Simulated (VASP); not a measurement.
Wanted: the native input for a VASP 6.6.1 run.

```
Task                   : electric field gradients
Functional             : PBE
Potentials or basis    : VASP PAW PBE potentials, release 64 (Mo_sv)
Cutoff                 : 520 eV
k mesh                 : 12 × 12 × 12
Occupations            : fermi-dirac, width 0.03 eV
Spin                   : no spin polarisation
Dipole correction      : no
Further INCAR settings : ALGO = Normal; EDIFF = 1e-08; NBANDS = 13
```

The structure of Mo lies in POSCAR:

```
Mo
1.0
    2.6221295829      0.0000000000      0.0000000000
    0.0000000000      2.6221295829      0.0000000000
    0.0000000000      0.0000000000      2.6221295829
Mo
1
Direct
    0.0000000000      0.0000000000      0.0000000000
```

This cell differs from its parent crystal: volume scaled by 1.02.

These files were run (other wordings do the same):

INCAR

```
SYSTEM = Mo
ALGO = Normal
EDIFF = 1E-8
ENCUT = 520
GGA = PE
ISIF = 2
ISMEAR = -1
LASPH = .TRUE.
LCHARG = .FALSE.
LEFG = .TRUE.
LREAL = .FALSE.
LWAVE = .FALSE.
NBANDS = 13
NELM = 80
PREC = Accurate
SIGMA = 0.03
```

KPOINTS

```
k-points
0
G
  12 12 12
  0 0 0
```

Potentials or basis: VASP PAW PBE potentials, release 64 (Mo_sv).

Launch:

```sh
$ cat potpaw_PBE.64/Mo_sv/POTCAR > POTCAR
$ mpirun -np 1 vasp_std > vasp.out
```

Results of the run:

| Item | Value |
| --- | --- |
| Pressure | -3.3 GPa |
| Band gap on the k mesh | zero (band 7 reaches 11.64 eV, above the bottom of band 8 at 9.56 eV) |

Caveat: without QUAD_EFG the Cq values of the log hold for a quadrupole moment of 1 mb, not for the nuclei.

Run time: 27 s on 1 thread of Intel Xeon 8259CL, with other jobs on the host, peak memory 0.14 GiB.
